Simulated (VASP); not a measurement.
# La3Hf (Pm-3m) in VASP: single point with PBE

Aim: the single point of La3Hf with PBE.

Everything below comes from runs of VASP 6.6.1. Logs are shortened: lines on timing, memory, paths and dates and some standing lists are left out, and cuts for length are marked.

### Step 1. The cell of the first run

The structure is cubic, space group Pm-3m (No. 221). The conventional cell has a = 5.045 Å, b = 5.045 Å, c = 5.045 Å, α = 90.00°, β = 90.00°, γ = 90.00°. Within 4.7 Å of La (site symmetry 4/mmm) lie 8 La at 3.57 Å and 4 Hf at 3.57 Å. Hf (site symmetry m-3m) has 12 La at 3.57 Å within 4.7 Å.

### Step 2. Single point, PBE

Input file INCAR:

```
SYSTEM = La3Hf
  PREC = Accurate
  ENCUT = 500
  EDIFF = 1E-6
  ISMEAR = 1
  SIGMA = 0.2
  LREAL = .FALSE.
  LASPH = .TRUE.
  NELM = 200
  ALGO = Normal
  ISIF = 2
  LWAVE = .FALSE.
  LCHARG = .FALSE.
  GGA = PE
  NBANDS = 30
  GGA_COMPAT = .FALSE.
  LMAXMIX = 6
```

Input file KPOINTS:

```
Automatic mesh
0
G
  6 6 6
  0 0 0
```

Input file POSCAR:

```
La3Hf
1.0
    5.0451320000      0.0000000000      0.0000000000
    0.0000000000      5.0451320000      0.0000000000
    0.0000000000      0.0000000000      5.0451320000
La Hf
3 1
Direct
    0.0000000000      0.5000000000      0.5000000000
    0.5000000000      0.0000000000      0.5000000000
    0.5000000000      0.5000000000      0.0000000000
    0.0000000000      0.0000000000      0.0000000000
```

Potentials or basis: VASP PAW PBE potentials, release 64 (La, Hf_pv).

The run is started by

```sh
cat potpaw_PBE.64/La/POTCAR potpaw_PBE.64/Hf_pv/POTCAR > POTCAR
mpirun -np 1 vasp_std > vasp.out
```

OUTCAR:

```text
SYSTEM = La3Hf
   PREC = Accurate
   ENCUT = 500
   EDIFF = 1E-6
   ISMEAR = 1
   LREAL = .FALSE.
   LASPH = .TRUE.
   NELM = 200
   ISIF = 2
   GGA = PE

 ion  position               nearest neighbor table
   1  0.000  0.500  0.500-   2 3.57   3 3.57   4 3.57   3 3.57   4 3.57   2 3.57   4 3.57   4 3.57
                             2 3.57   3 3.57   3 3.57   2 3.57
   2  0.500  0.000  0.500-   1 3.57   3 3.57   4 3.57   3 3.57   4 3.57   1 3.57   3 3.57   3 3.57
                             1 3.57   4 3.57   4 3.57   1 3.57
   3  0.500  0.500  0.000-   1 3.57   2 3.57   4 3.57   1 3.57   2 3.57   2 3.57   4 3.57   2 3.57
                             1 3.57   4 3.57   1 3.57   4 3.57
   4  0.000  0.000  0.000-   1 3.57   2 3.57   3 3.57   1 3.57   2 3.57   1 3.57   3 3.57   1 3.57
                             2 3.57   3 3.57   2 3.57   3 3.57

  LATTYP: Found a simple cubic cell.
 ALAT       =     5.0451320000

  Lattice vectors:

 A1 = (   5.0451320000,   0.0000000000,   0.0000000000)
 A2 = (   0.0000000000,   5.0451320000,   0.0000000000)
 A3 = (   0.0000000000,   0.0000000000,   5.0451320000)

Analysis of symmetry for initial positions (statically):
=====================================================================
 Subroutine PRICEL returns:
 Original cell was already a primitive cell.

 Routine SETGRP: Setting up the symmetry group for a
 simple cubic supercell.

 Subroutine GETGRP returns: Found 48 space group operations
 (whereof 48 operations were pure point group operations)
 out of a pool of 48 trial point group operations.

The static configuration has the point symmetry O_h .

Analysis of symmetry for dynamics (positions and initial velocities):
=====================================================================
 Subroutine PRICEL returns:
 Original cell was already a primitive cell.

 Routine SETGRP: Setting up the symmetry group for a
 simple cubic supercell.

 Subroutine GETGRP returns: Found 48 space group operations
 (whereof 48 operations were pure point group operations)
 out of a pool of 48 trial point group operations.

The dynamic configuration has the point symmetry O_h .

 Subroutine INISYM returns: Found 48 space group operations
 (whereof 48 operations are pure point group operations),
 and found     1 'primitive' translations

----------------------------------------------------------------------------------------

                                     Primitive cell

[... 89 lines left out ...]
   EDIFF  = 0.1E-05   stopping-criterion for ELM
   LREAL  =      F    real-space projection
   EDIFFG = 0.1E-04   stopping-criterion for IOM
   NSW    =      0    number of steps for IOM
   IBRION =     -1    ionic relax: 0-MD 1-quasi-New 2-CG
   NFREE  =      0    steps in history (QN), initial steepest desc. (CG)
   ISIF   =      2    stress and relaxation
   ISYM   =      2    0-nonsym 1-usesym 2-fastsym
   POTIM  = 0.5000    time-step for ionic-motion
   TEBEG  =    0.0;   TEEND  =   0.0 temperature during run
   PSTRESS=    0.0 pullay stress
   NELECT =      43.0000    total number of electrons
   NUPDOWN=      -1.0000    fix difference up-down
   EMIN   =  10.00;   EMAX   =-10.00  energy-range for DOS
   EFERMI =   0.00;   METHOD = LEGACY
   ISMEAR =     1;   SIGMA  =   0.20  broadening in eV -4-tet -1-fermi 0-gaus
   EFERMI_NEDOS =   21; number of points for ismear=-14 and -15
   IALGO  =     38    algorithm
   IMIX   =      4    mixing-type and parameters
     AMIX     =   0.40;   BMIX     =  1.00
     AMIX_MAG =   1.60;   BMIX_MAG =  1.00
  volume/ion in A,a.u.               =      32.10       216.65
  Fermi-wavevector in a.u.,A,eV,Ry     =   1.136820  2.148279 17.583628  1.292360
  Thomas-Fermi vector in A             =   2.273525
   LORBIT       =      0    0 simple, 1 ext, 2 COOP (PROOUT), +10 PAW based schemes
   GGA     = PE    functional components
   LHFCALC =     F    Hartree Fock is set to
   AEXX    =    0.0000 exact exchange contribution
   IVDW    =     0    specifies the selected vdW correction
   LEPSILON=     F    determine dielectric tensor
   LRPA    =     F    only Hartree local field effects (RPA)
 non-spin polarized calculation
 Methfessel and Paxton  Order N= 1 SIGMA  =   0.20
  energy-cutoff  :      500.00
  volume of cell :      128.42
 maximum number of plane-waves:      3292
 NGX is ok and might be reduce to    40

 number of electron      42.9999997 magnetization

 Free energy of the ion-electron system (eV)
  ---------------------------------------------------
  ext. energy  EPLUGINS =         0.00000000
  ---------------------------------------------------
  free energy    TOTEN  =       -23.80162952 eV

  energy without entropy =      -23.80665224  energy(sigma->0) =      -23.80330376

 E-fermi :   7.7070     XC(G=0): -10.0599

 val. band max:        7.6827703293   @ k =   0.5000   0.1667   0.1667
 cond. band min:       7.7639813129   @ k =   0.5000   0.0000   0.0000
 fundamental gap:      0.0812109836
 Fermi energy:         7.7070241734

 k-point     1 :       0.0000    0.0000    0.0000
  band No.  band energies     occupation
      1     -24.9196      2.00000
      2     -24.5772      2.00000
      3     -24.5772      2.00000
      4     -23.5007      2.00000
      5     -23.5007      2.00000
      6     -23.5007      2.00000
[... 649 lines left out ...]
     29       9.2163     -0.00000
     30       9.2164     -0.00000

------------------------ aborting loop because EDIFF is reached ----------------------------------------

  FORCE on cell =-STRESS in cart. coord.  units (eV):
  Direction    XX          YY          ZZ          XY          YZ          ZX
  --------------------------------------------------------------------------------------
  -------------------------------------------------------------------------------------
  Total        0.0647833      0.0647833      0.0647833      0.0000000     -0.0000000      0.0000000
  in kB        0.8082696      0.8082696      0.8082696      0.0000000     -0.0000000      0.0000000
  external PRESSURE =       0.8082696 kB  Pullay stress =       0.0000000 kB

 VOLUME and BASIS-vectors are now :
 -----------------------------------------------------------------------------
  energy-cutoff  :      500.00
  volume of cell :      128.42
      direct lattice vectors                 reciprocal lattice vectors
     5.045132000  0.000000000  0.000000000     0.198210869  0.000000000  0.000000000
     0.000000000  5.045132000  0.000000000     0.000000000  0.198210869  0.000000000
     0.000000000  0.000000000  5.045132000     0.000000000  0.000000000  0.198210869

 POSITION                                       TOTAL-FORCE (eV/Angst)
 -----------------------------------------------------------------------------------
      0.00000      2.52257      2.52257         0.000000      0.000000      0.000000
      2.52257      0.00000      2.52257         0.000000      0.000000      0.000000
      2.52257      2.52257      0.00000         0.000000      0.000000      0.000000
      0.00000      0.00000      0.00000         0.000000      0.000000      0.000000
 -----------------------------------------------------------------------------------
    total drift:                                0.000000     -0.000000     -0.000000

  FREE ENERGIE OF THE ION-ELECTRON SYSTEM (eV)
  ---------------------------------------------------
  free  energy   TOTEN  =       -23.8016295249 eV

  energy  without entropy=      -23.8066522395  energy(sigma->0) =      -23.80330376
```

OSZICAR:

```text
N       E                     dE             d eps       ncg     rms          rms(c)
DAV:   1     0.535081725717E+03    0.53508E+03   -0.14897E+04  1240   0.187E+03
DAV:   2     0.736107324658E+02   -0.46147E+03   -0.45101E+03  1656   0.413E+02
DAV:   3    -0.138909595233E+02   -0.87502E+02   -0.85236E+02  2006   0.192E+02
DAV:   4    -0.243866206702E+02   -0.10496E+02   -0.10077E+02  2328   0.656E+01
DAV:   5    -0.259280482496E+02   -0.15414E+01   -0.15087E+01  2384   0.238E+01    0.233E+01
DAV:   6    -0.239506001698E+02    0.19774E+01   -0.19429E+01  2080   0.149E+01    0.209E+01
DAV:   7    -0.238373295133E+02    0.11327E+00   -0.39089E+00  2152   0.108E+01    0.142E+01
DAV:   8    -0.238762151243E+02   -0.38886E-01   -0.12544E+00  1912   0.509E+00    0.512E+00
DAV:   9    -0.237985456311E+02    0.77669E-01   -0.53739E-01  1928   0.324E+00    0.937E-01
DAV:  10    -0.238013472219E+02   -0.28016E-02   -0.35752E-02  2352   0.135E+00    0.535E-01
DAV:  11    -0.238015171544E+02   -0.16993E-03   -0.15721E-03  2336   0.282E-01    0.160E-01
DAV:  12    -0.238016569952E+02   -0.13984E-03   -0.41590E-04  2216   0.142E-01    0.182E-01
DAV:  13    -0.238016305738E+02    0.26421E-04   -0.15565E-04  2064   0.559E-02    0.368E-02
DAV:  14    -0.238016303401E+02    0.23370E-06   -0.10833E-05  2160   0.253E-02    0.187E-02
DAV:  15    -0.238016295249E+02    0.81524E-06   -0.91145E-07  1200   0.101E-02
   1 F= -.23801630E+02 E0= -.23803304E+02  d E =0.502271E-02
```

It took 2.1 min on 1 thread of Intel Xeon 8481C, shared host; peak memory 0.29 GiB.

What came out:

```yaml
Free_energy: -23.8016 eV
Pressure: 0.1 GPa
Band_gap_on_the_k_mesh: zero (an odd number of electrons rules out a gap without spin polarisation)
```

Levels at points of the mesh, in eV from the Fermi level:
```csv
k point,band 20,band 21,band 22,band 23,band 24,band 25
"(0.00, 0.00, 0.00)",-1.63,-1.63,-1.63,1.39,1.39,1.39
"(0.50, 0.00, 0.00)",-0.70,-0.51,0.06,0.06,0.39,0.39
"(0.50, 0.50, 0.00)",-0.35,0.07,0.14,0.14,0.26,0.26
"(0.50, 0.50, 0.50)",0.90,0.90,1.10,1.10,1.10,1.46
```

Caveat: spin-orbit coupling is left out, which moves the levels of the heavy elements.

The gap in the log of VASP goes by the Fermi energy; the results here count the filled bands.